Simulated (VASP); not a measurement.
# OsSe (F-43m) in VASP: a series of runs, part 2 of 2

VASP 6.6.1.

**3. Single point, PBE, collinear spin (22.99 Å³/atom)**

This run uses another cell than the first one, of 22.99 Å³/atom.

The input, INCAR:

```
ALGO = Normal
EDIFF = 1E-7
ENCUT = 520
GGA = PE
ISIF = 2
ISMEAR = 0
ISPIN = 2
LASPH = True
LCHARG = True
LELF = True
LMAXMIX = 4
LORBIT = 11
LREAL = False
LVHAR = True
LWAVE = False
MAGMOM = 0.05 0
NBANDS = 18
NELM = 150
PREC = Accurate
SIGMA = 0.05
```

The input, KPOINTS:

```
k-points
0
Gamma
  10 10 10
```

The input, POSCAR:

```
OsSe
1.0
    0.0000000000      2.8435623173      2.8435623173
    2.8435623173      0.0000000000      2.8435623173
    2.8435623173      2.8435623173      0.0000000000
Os Se
1 1
Direct
    0.0000000000      0.0000000000      0.0000000000
    0.2500000000      0.2500000000      0.2500000000
```

Potentials or basis: VASP PAW PBE potentials, release 64 (Os, Se).

Launch:

```console
$ cat potpaw_PBE.64/Os/POTCAR potpaw_PBE.64/Se/POTCAR > POTCAR
$ mpirun -np 1 vasp_std > vasp.out
```

OUTCAR:

```text
EDIFF = 1E-7
   ENCUT = 520
   GGA = PE
   ISIF = 2
   ISMEAR = 0
   ISPIN = 2
   LASPH = True
   LORBIT = 11
   LREAL = False
   NELM = 150
   PREC = Accurate

 ion  position               nearest neighbor table
   1  0.000  0.000  0.000-   2 2.46   2 2.46   2 2.46   2 2.46
   2  0.250  0.250  0.250-   1 2.46   1 2.46   1 2.46   1 2.46

  LATTYP: Found a face centered cubic cell.
 ALAT       =     5.6871246346

  Lattice vectors:

 A1 = (   0.0000000000,   2.8435623173,   2.8435623173)
 A2 = (   2.8435623173,   0.0000000000,   2.8435623173)
 A3 = (   2.8435623173,   2.8435623173,   0.0000000000)

Analysis of symmetry for initial positions (statically):
=====================================================================
 Subroutine PRICEL returns:
 Original cell was already a primitive cell.

 Routine SETGRP: Setting up the symmetry group for a
 face centered cubic supercell.

 Subroutine GETGRP returns: Found 24 space group operations
 (whereof 24 operations were pure point group operations)
 out of a pool of 48 trial point group operations.

The static configuration has the point symmetry T_d .

Analysis of symmetry for dynamics (positions and initial velocities):
=====================================================================
 Subroutine PRICEL returns:
 Original cell was already a primitive cell.

 Routine SETGRP: Setting up the symmetry group for a
 face centered cubic supercell.

 Subroutine GETGRP returns: Found 24 space group operations
 (whereof 24 operations were pure point group operations)
 out of a pool of 48 trial point group operations.

The dynamic configuration has the point symmetry T_d .

Analysis of structural, dynamic, and magnetic symmetry:
=====================================================================
 Subroutine PRICEL returns:
 Original cell was already a primitive cell.

 Routine SETGRP: Setting up the symmetry group for a
 face centered cubic supercell.

 Subroutine GETGRP returns: Found 24 space group operations
 (whereof 24 operations were pure point group operations)
[... 142 lines left out ...]

 Free energy of the ion-electron system (eV)
  ---------------------------------------------------
  ext. energy  EPLUGINS =         0.00000000
  ---------------------------------------------------
  free energy    TOTEN  =       -13.26390669 eV

  energy without entropy =      -13.26068900  energy(sigma->0) =      -13.26229784

 E-fermi :   4.3979     XC(G=0): -10.2112

 val. band max:        4.3953536105   @ k =   0.5000   0.4000   0.0000
 cond. band min:       4.4162789575   @ k =   0.5000   0.4000   0.1000
 fundamental gap:      0.0209253470
 Fermi energy:         4.3978748829

 spin component 1

 k-point     1 :       0.0000    0.0000    0.0000
  band No.  band energies     occupation
      1     -10.7328      1.00000
      2      -0.9224      1.00000
      3      -0.9224      1.00000
      4      -0.9224      1.00000
      5       2.8327      1.00000
      6       2.8327      1.00000
[... 493 lines left out ...]
     17      20.5136      0.00000
     18      20.9030      0.00000

 [... further k-points ...]

 spin component 2

 k-point     1 :       0.0000    0.0000    0.0000
  band No.  band energies     occupation
      1     -10.7328      1.00000
      2      -0.9223      1.00000
      3      -0.9223      1.00000
      4      -0.9223      1.00000
      5       2.8328      1.00000
      6       2.8328      1.00000
[... 493 lines left out ...]
     17      20.5136      0.00000
     18      20.9030      0.00000

 [... further k-points ...]
[... 5 lines left out ...]
  --------------------------------------------------------------------------------------
  -------------------------------------------------------------------------------------
  Total       -2.9496260     -2.9496260     -2.9496260      0.0000000     -0.0000000      0.0000000
  in kB     -102.7683265   -102.7683265   -102.7683265      0.0000000     -0.0000000      0.0000000
  external PRESSURE =    -102.7683265 kB  Pullay stress =       0.0000000 kB

 VOLUME and BASIS-vectors are now :
 -----------------------------------------------------------------------------
  energy-cutoff  :      520.00
  volume of cell :       45.99
      direct lattice vectors                 reciprocal lattice vectors
     0.000000000  2.843562317  2.843562317    -0.175835781  0.175835781  0.175835781
     2.843562317  0.000000000  2.843562317     0.175835781 -0.175835781  0.175835781
     2.843562317  2.843562317  0.000000000     0.175835781  0.175835781 -0.175835781

 POSITION                                       TOTAL-FORCE (eV/Angst)
 -----------------------------------------------------------------------------------
      0.00000      0.00000      0.00000         0.000000      0.000000      0.000000
      1.42178      1.42178      1.42178        -0.000000     -0.000000     -0.000000
 -----------------------------------------------------------------------------------
    total drift:                                0.000000      0.000000      0.000000

  FREE ENERGIE OF THE ION-ELECTRON SYSTEM (eV)
  ---------------------------------------------------
  free  energy   TOTEN  =       -13.2639066886 eV

  energy  without entropy=      -13.2606889978  energy(sigma->0) =      -13.26229784

 total charge

# of ion       s       p       d       tot
------------------------------------------
    1        0.539   0.387   6.130   7.056
    2        1.424   2.258   0.151   3.832
--------------------------------------------------
tot          1.963   2.645   6.280  10.888

 magnetization (x)

# of ion       s       p       d       tot
------------------------------------------
    1        0.000   0.000   0.000   0.000
    2        0.000  -0.000   0.000  -0.000
--------------------------------------------------
tot          0.000   0.000   0.000   0.000
```

stdout:

```text
POSCAR found type information on POSCAR OsSe
 POSCAR found :  2 types and       2 ions
 scaLAPACK will be used
 LDA part: xc-table for (Slater+PW92), standard interpolation
 POSCAR, INCAR and KPOINTS ok, starting setup
 FFT: planning ... GRIDC
 FFT: planning ... GRID_SOFT
 FFT: planning ... GRID
 WAVECAR not read
 entering main loop
```

Wall time 67 s (1 thread of AMD EPYC 7R13 (Zen 3), shared host); peak memory 0.19 GiB.

What came out:

```
Free energy                                           : -13.2639 eV
Pressure                                              : -10.3 GPa
Band gap on the k mesh                                : zero (filled and empty bands overlap)
Net moment                                            : 0.00 μB per cell
Valence electrons inside the program's atomic spheres : Os 7.06; Se 3.83
```

Levels at points of the mesh, in eV from the Fermi level:
Spin up:
| k point | band 5 | band 6 | band 7 | band 8 | band 9 | band 10 |
| --- | --- | --- | --- | --- | --- | --- |
| (0.00, 0.00, 0.00) | -1.57 | -1.57 | 0.59 | 3.41 | 3.41 | 3.41 |
| (0.50, 0.00, 0.00) | -1.31 | -1.31 | -1.22 | 1.42 | 1.42 | 2.98 |
| (0.50, 0.50, 0.00) | -2.07 | -1.37 | -0.94 | -0.28 | -0.28 | 5.19 |
Spin down:
| k point | band 3 | band 4 | band 5 | band 6 | band 7 | band 8 | band 9 | band 10 | band 11 | band 12 |
| --- | --- | --- | --- | --- | --- | --- | --- | --- | --- | --- |
| (0.00, 0.00, 0.00) | -5.32 | -5.32 | -1.57 | -1.57 | 0.59 | 3.41 | 3.41 | 3.41 | 6.80 | 6.80 |
| (0.50, 0.00, 0.00) | -4.96 | -4.96 | -1.31 | -1.31 | -1.21 | 1.42 | 1.42 | 2.98 | 8.09 | 8.30 |
| (0.50, 0.50, 0.00) | -4.29 | -4.29 | -2.07 | -1.37 | -0.94 | -0.28 | -0.28 | 5.19 | 6.06 | 9.67 |

Caveat: the cell stands under tension; spin-orbit coupling is left out, which moves the levels of the heavy elements.

**4. Single point, r2SCAN, collinear spin**

The input, POSCAR:

```
OsSe
1.0
    0.0000000000      2.7546421506      2.7546421506
    2.7546421506      0.0000000000      2.7546421506
    2.7546421506      2.7546421506      0.0000000000
Os Se
1 1
Direct
    0.0000000000      0.0000000000      0.0000000000
    0.2500000000      0.2500000000      0.2500000000
```

The input, INCAR.step1:

```
SYSTEM = OsSe
PREC     = Accurate       ! precision mode
ENCUT    = 520            ! plane-wave cutoff, eV
ISMEAR   = 0              ! smearing method
SIGMA    = 0.05           ! smearing width, eV
LREAL    = .False.        ! projectors in reciprocal space
LASPH    = .True.         ! aspherical terms in the spheres
NELM     = 150            ! most SCF steps
ISPIN    = 2              ! spin polarisation
MAGMOM   = 1 0            ! initial moments
LMAXMIX  = 4              ! l up to which the mixer works
NBANDS   = 18             ! bands
GGA      = PE             ! functional
ALGO     = Normal         ! electronic algorithm
EDIFF    = 1E-4           ! SCF threshold, eV
LWAVE    = .True.         ! write WAVECAR
LCHARG   = .False.        ! write CHGCAR
```

The input, INCAR.step2:

```
SYSTEM = OsSe
PREC     = Accurate       ! precision mode
ENCUT    = 520            ! plane-wave cutoff, eV
EDIFF    = 1E-6           ! SCF threshold, eV
ISMEAR   = 0              ! smearing method
SIGMA    = 0.05           ! smearing width, eV
LREAL    = .False.        ! projectors in reciprocal space
LASPH    = .True.         ! aspherical terms in the spheres
NELM     = 150            ! most SCF steps
ALGO     = Normal         ! electronic algorithm
ISIF     = 2              ! what is computed and relaxed
LWAVE    = .False.        ! write WAVECAR
LCHARG   = .True.         ! write CHGCAR
ISPIN    = 2              ! spin polarisation
MAGMOM   = 1 0            ! initial moments
LORBIT   = 11             ! projections on sites
LMAXMIX  = 4              ! l up to which the mixer works
METAGGA  = R2SCAN         ! meta-GGA
LMIXTAU  = .True.       
LELF     = .True.         ! ELF
LVHAR    = .True.       
NBANDS   = 18             ! bands
ISTART   = 1
```

The input, KPOINTS:

```
regular mesh
0
Gamma
  10 10 10
  0 0 0
```

Launch:

```console
$ cat potpaw_PBE.64/Os/POTCAR potpaw_PBE.64/Se/POTCAR > POTCAR
$ cp INCAR.step1 INCAR
$ mpirun -np 1 vasp_std > vasp.out
$ cp INCAR.step2 INCAR
$ mpirun -np 1 vasp_std > vasp.out
```

Run time: 3.9 min. Hardware: 1 thread of AMD EPYC 7R13 (Zen 3), shared host; peak memory 0.2 GiB.

Results (log left out):

| Property | Result |
| --- | --- |
| Free energy | -66.0694 eV |
| Pressure | -2.7 GPa |
| Net moment | 0.14 μB per cell |
| Site moments | Os +0.13; Se -0.00 μB |
| Valence electrons inside the program's atomic spheres | Os 7.32; Se 3.96 |

Levels at points of the mesh, in eV from the Fermi level:
Spin up:
```
           k point  band 4  band 5  band 6  band 7  band 8  band 9  band 10  band 11
(0.00, 0.00, 0.00)   -6.27   -2.13   -2.13    1.13    3.97    3.97     3.97     7.32
(0.50, 0.00, 0.00)   -5.85   -1.78   -1.78   -1.54    1.55    1.55     3.48     9.05
(0.50, 0.50, 0.00)   -4.98   -2.60   -1.75   -1.36   -0.49   -0.49     5.98     6.77
```
Spin down:
```csv
k point,band 3,band 4,band 5,band 6,band 7,band 8,band 9,band 10,band 11,band 12
"(0.00, 0.00, 0.00)",-6.21,-6.21,-2.10,-2.10,1.17,4.07,4.07,4.07,7.35,7.35
"(0.50, 0.00, 0.00)",-5.80,-5.80,-1.73,-1.73,-1.40,1.65,1.65,3.52,9.09,9.09
"(0.50, 0.50, 0.00)",-4.95,-4.95,-2.48,-1.72,-1.32,-0.35,-0.35,6.05,6.82,10.96
```

Caveat: a moment this small can come from the mesh or the smearing; the PAW data sets were made with another functional, which shifts forces and pressure a little; spin-orbit coupling is left out, which moves the levels of the heavy elements.

**5. The runs side by side**

```csv
level,spin,cell,gap on the mesh (eV),pressure (GPa),moment (μB)
PBE,"non-collinear, typed start, SOC","a = 3.896 Å, angles 60.0°, 2 atoms",-,1.5,0.00
PBE,collinear,"a = 4.021 Å, angles 60.0°, 2 atoms",none,-10.3,0.00
r2SCAN,collinear,"a = 3.896 Å, angles 60.0°, 2 atoms",none,-2.7,0.14
```

Alike in all rows: task single point; potentials or basis VASP PAW PBE potentials, release 64 (Os, Se); k mesh 10 × 10 × 10; cutoff (eV) 520; smearing gaussian 0.05 eV.

Caveats: spin-orbit coupling is left out, which moves the levels of the heavy elements (at least some runs); the cell stands under tension (at least some runs); a moment this small can come from the mesh or the smearing (at least some runs); the PAW data sets were made with another functional, which shifts forces and pressure a little (at least some runs).

Total energies depend on the potentials used, so only differences within one code and one set of settings carry meaning.

The gap in the log of VASP goes by the Fermi energy; the results here count the filled bands.